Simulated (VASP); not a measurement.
# WS2 (P6_3/mmc) in VASP: electric field gradients with PBE

Aim: the electric field gradients of WS2 with PBE.

Everything below comes from runs of VASP 6.6.1. Logs are shortened: lines on timing, memory, paths and dates and some standing lists are left out, and cuts for length are marked.

### 1 The cell of the first run

The structure is hexagonal, space group P6_3/mmc (No. 194). Conventional cell: a = 3.188 Å, b = 3.188 Å, c = 14.856 Å, α = 90.00°, β = 90.00°, γ = 120.00°. Within 3.2 Å of W (site symmetry -6m2) lie 6 S at 2.42 Å and 6 W at 3.19 Å. Within 3.2 Å of S (site symmetry 3m) lie 3 W at 2.42 Å and 7 S at 3.14 to 3.19 Å.

### 2 Electric field gradients, PBE

File INCAR:

```
PREC = Accurate ; ENCUT = 400
EDIFF = 1E-8 ; ISMEAR = 0
SIGMA = 0.01 ; LREAL = F
LASPH = T ; NELM = 120
ALGO = Normal ; ISIF = 2
LWAVE = F ; LCHARG = F
GGA = PE ; LEFG = T
NBANDS = 35 ; GGA_COMPAT = F
```

File KPOINTS:

```
Automatic mesh
0
Gamma
  12 12 2
```

File POSCAR:

```
WS2
1.0
    3.1877212961      0.0000000000      0.0000000000
   -1.5938606480      2.7606476226      0.0000000000
    0.0000000000      0.0000000000     14.8563299668
W S
2 4
Direct
    0.3333333333      0.6666666667      0.2500000000
    0.6666666667      0.3333333333      0.7500000000
    0.3333333333      0.6666666667      0.6442469363
    0.6666666667      0.3333333333      0.1442469363
    0.3333333333      0.6666666667      0.8557530637
    0.6666666667      0.3333333333      0.3557530637
```

Potentials or basis: VASP PAW PBE potentials, release 64 (W_sv, S).

Command:

```console
$ cat potpaw_PBE.64/W_sv/POTCAR potpaw_PBE.64/S/POTCAR > POTCAR
$ mpirun -np 1 vasp_std > vasp.out
```

OUTCAR:

```text
PREC = Accurate
   ENCUT = 400
   EDIFF = 1E-8
   ISMEAR = 0
   LREAL = F
   LASPH = T
   NELM = 120
   ISIF = 2
   GGA = PE

 ion  position               nearest neighbor table
   1  0.333  0.667  0.250-   4 2.42   6 2.42   4 2.42   6 2.42   4 2.42   6 2.42
   2  0.667  0.333  0.750-   3 2.42   5 2.42   3 2.42   5 2.42   3 2.42   5 2.42
   3  0.333  0.667  0.644-   2 2.42   2 2.42   2 2.42
   4  0.667  0.333  0.144-   1 2.42   1 2.42   1 2.42
   5  0.333  0.667  0.856-   2 2.42   2 2.42   2 2.42
   6  0.667  0.333  0.356-   1 2.42   1 2.42   1 2.42

  LATTYP: Found a hexagonal cell.
 ALAT       =     3.1877212961
 C/A-ratio  =     4.6604858414

  Lattice vectors:

 A1 = (   3.1877212961,   0.0000000000,   0.0000000000)
 A2 = (  -1.5938606480,   2.7606476226,   0.0000000000)
 A3 = (   0.0000000000,   0.0000000000,  14.8563299668)

Analysis of symmetry for initial positions (statically):
=====================================================================
 Subroutine PRICEL returns:
 Original cell was already a primitive cell.

 Routine SETGRP: Setting up the symmetry group for a
 hexagonal supercell.

 Subroutine GETGRP returns: Found 24 space group operations
 (whereof 12 operations were pure point group operations)
 out of a pool of 24 trial point group operations.

The static configuration has the point symmetry D_3d.
 The point group associated with its full space group is D_6h.

Analysis of symmetry for dynamics (positions and initial velocities):
=====================================================================
 Subroutine PRICEL returns:
 Original cell was already a primitive cell.

 Routine SETGRP: Setting up the symmetry group for a
 hexagonal supercell.

 Subroutine GETGRP returns: Found 24 space group operations
 (whereof 12 operations were pure point group operations)
 out of a pool of 24 trial point group operations.

The dynamic configuration has the point symmetry D_3d.
 The point group associated with its full space group is D_6h.

[... 151 lines left out ...]
  free energy    TOTEN  =       -47.36225207 eV

  energy without entropy =      -47.36225207  energy(sigma->0) =      -47.36225207

 E-fermi :   4.7627     XC(G=0):  -9.5017

 val. band max:        4.6919466515   @ k =   0.0000   0.0000   0.0000
 cond. band min:       6.3325615945   @ k =   0.3333   0.3333   0.0000
 fundamental gap:      1.6406149431
 Fermi energy:         4.7626795987

 k-point     1 :       0.0000    0.0000    0.0000
  band No.  band energies     occupation
      1     -69.5224      2.00000
      2     -69.5224      2.00000
      3     -33.7497      2.00000
      4     -33.7496      2.00000
      5     -33.6057      2.00000
      6     -33.6057      2.00000
[... 901 lines left out ...]
     34       8.9582      0.00000
     35      11.1648      0.00000

 [... further k-points ...]
[... 5 lines left out ...]
  --------------------------------------------------------------------------------------
  -------------------------------------------------------------------------------------
  Total       -0.0252384     -0.0252384     -0.0287284     -0.0000000      0.0000000      0.0000000
  in kB       -0.3092920     -0.3092920     -0.3520625     -0.0000000      0.0000000      0.0000000
  external PRESSURE =      -0.3235489 kB  Pullay stress =       0.0000000 kB

 VOLUME and BASIS-vectors are now :
 -----------------------------------------------------------------------------
  energy-cutoff  :      400.00
  volume of cell :      130.74
      direct lattice vectors                 reciprocal lattice vectors
     3.187721296  0.000000000  0.000000000     0.313703711  0.181116922  0.000000000
    -1.593860648  2.760647623  0.000000000     0.000000000  0.362233844  0.000000000
     0.000000000  0.000000000 14.856329967     0.000000000  0.000000000  0.067311375

 POSITION                                       TOTAL-FORCE (eV/Angst)
 -----------------------------------------------------------------------------------
     -0.00000      1.84043      3.71408         0.000000     -0.000000      0.000000
      1.59386      0.92022     11.14225        -0.000000      0.000000      0.000000
     -0.00000      1.84043      9.57115         0.000000     -0.000000     -0.004370
      1.59386      0.92022      2.14298         0.000000      0.000000     -0.004370
     -0.00000      1.84043     12.71335        -0.000000     -0.000000      0.004370
      1.59386      0.92022      5.28518        -0.000000      0.000000      0.004370
 -----------------------------------------------------------------------------------
    total drift:                               -0.000000      0.000000     -0.000000

  FREE ENERGIE OF THE ION-ELECTRON SYSTEM (eV)
  ---------------------------------------------------
  free  energy   TOTEN  =       -47.3622520712 eV

  energy  without entropy=      -47.3622520712  energy(sigma->0) =      -47.36225207

 Electric field gradients (V/A^2)
---------------------------------------------------------------------
 ion       V_xx      V_yy      V_zz      V_xy      V_xz      V_yz
---------------------------------------------------------------------
   1      76.584    76.585  -153.169     0.000     0.000    -0.000
   2      76.584    76.585  -153.169     0.000    -0.000     0.000
   3      23.545    23.546   -47.091     0.001     0.000    -0.000
   4      23.545    23.546   -47.091     0.001    -0.000     0.000
   5      23.545    23.546   -47.091     0.001    -0.000     0.000
   6      23.545    23.546   -47.091     0.001     0.000    -0.000
---------------------------------------------------------------------

 Electric field gradients after diagonalization (V/A^2)
 (convention: |V_zz| > |V_xx| > |V_yy|)
----------------------------------------------------------------------
 ion       V_xx      V_yy      V_zz     asymmetry (V_yy - V_xx)/ V_zz
----------------------------------------------------------------------
   1      76.585    76.584  -153.169       0.000
   2      76.585    76.584  -153.169       0.000
   3      23.546    23.545   -47.091       0.000
   4      23.546    23.545   -47.091       0.000
   5      23.546    23.545   -47.091       0.000
   6      23.546    23.545   -47.091       0.000
----------------------------------------------------------------------

           NMR quadrupolar parameters

 Cq : quadrupolar parameter    Cq=e*Q*V_zz/h
 eta: asymmetry parameters     (V_yy - V_xx)/ V_zz
 Q  : nuclear electric quadrupole moment in mb (millibarn)
----------------------------------------------------------------------
 ion       Cq(MHz)       eta       Q (mb)
----------------------------------------------------------------------
   1      -0.370       0.000       1.000
   2      -0.370       0.000       1.000
   3      -0.114       0.000       1.000
   4      -0.114       0.000       1.000
   5      -0.114       0.000       1.000
   6      -0.114       0.000       1.000
----------------------------------------------------------------------
```

OSZICAR:

```text
N       E                     dE             d eps       ncg     rms          rms(c)
DAV:   1     0.452558840563E+03    0.45256E+03   -0.25031E+04  2972   0.119E+03
DAV:   2    -0.217493010893E+02   -0.47431E+03   -0.45801E+03  3176   0.355E+02
DAV:   3    -0.494561177527E+02   -0.27707E+02   -0.27301E+02  3370   0.852E+01
DAV:   4    -0.501658653222E+02   -0.70975E+00   -0.70705E+00  3242   0.144E+01
DAV:   5    -0.501853938060E+02   -0.19528E-01   -0.19517E-01  3224   0.245E+00    0.367E+01
DAV:   6    -0.477383792984E+02    0.24470E+01   -0.89236E+00  3029   0.197E+01    0.157E+01
DAV:   7    -0.474979627782E+02    0.24042E+00   -0.25085E+00  3021   0.833E+00    0.654E+00
DAV:   8    -0.473625817525E+02    0.13538E+00   -0.37050E-01  3092   0.417E+00    0.182E+00
DAV:   9    -0.473642881860E+02   -0.17064E-02   -0.45901E-02  3155   0.109E+00    0.101E+00
DAV:  10    -0.473625628819E+02    0.17253E-02   -0.19645E-02  3117   0.895E-01    0.292E-01
DAV:  11    -0.473621805323E+02    0.38235E-03   -0.29118E-03  2855   0.312E-01    0.152E-01
DAV:  12    -0.473621950605E+02   -0.14528E-04   -0.17822E-04  3393   0.640E-02    0.420E-02
DAV:  13    -0.473622461489E+02   -0.51088E-04   -0.54506E-05  2792   0.385E-02    0.450E-02
DAV:  14    -0.473622507849E+02   -0.46360E-05   -0.20146E-05  2992   0.236E-02    0.163E-02
DAV:  15    -0.473622518559E+02   -0.10710E-05   -0.40438E-06  2928   0.120E-02    0.368E-03
DAV:  16    -0.473622520635E+02   -0.20758E-06   -0.45131E-07  2878   0.308E-03    0.389E-03
DAV:  17    -0.473622520712E+02   -0.77225E-08   -0.60482E-08  2805   0.145E-03
   1 F= -.47362252E+02 E0= -.47362252E+02  d E =-.366125E-26
```

stdout:

```text
POSCAR found type information on POSCAR W S
 POSCAR found :  2 types and       6 ions
 scaLAPACK will be used
 LDA part: xc-table for (Slater+PW92), standard interpolation
 POSCAR, INCAR and KPOINTS ok, starting setup
 FFT: planning ... GRIDC
 FFT: planning ... GRID_SOFT
 FFT: planning ... GRID
 WAVECAR not read
 entering main loop
ion   1

ion   2

ion   3

ion   4

ion   5

ion   6
```

Run time: 2 min. Hardware: 1 thread of Intel Xeon (Emerald Rapids), shared host; peak memory 0.27 GiB.

What came out:

* Free energy: -47.3623 eV
* Pressure: 0.0 GPa
* Largest force: 0.004 eV/Å
* Band gap on the k mesh: 1.64 eV (least direct gap 1.80 eV)
* Largest electric field gradient by atom: W -153.2; S -47.1 V/Å²

Forces on the atoms (eV/Å):
```
W    0.000  0.000  0.000
W    0.000  0.000  0.000
S    0.000  0.000 -0.004
S    0.000  0.000 -0.004
S    0.000  0.000  0.004
S    0.000  0.000  0.004
```

Electric field gradients, principal values (V/Å²):
```csv
atom,least,middle,greatest (by size)
1 W,76.584,76.585,-153.169
2 W,76.584,76.585,-153.169
3 S,23.545,23.546,-47.091
4 S,23.545,23.546,-47.091
5 S,23.545,23.546,-47.091
6 S,23.545,23.546,-47.091
```

Caveat: without QUAD_EFG the Cq values of the log hold for a quadrupole moment of 1 mb, not for the nuclei; spin-orbit coupling is left out, which moves the levels of the heavy elements; this functional lacks dispersion, which binds layers or chains, so the pressure and a relaxed spacing across them are unreliable. A k mesh can miss the band edges.
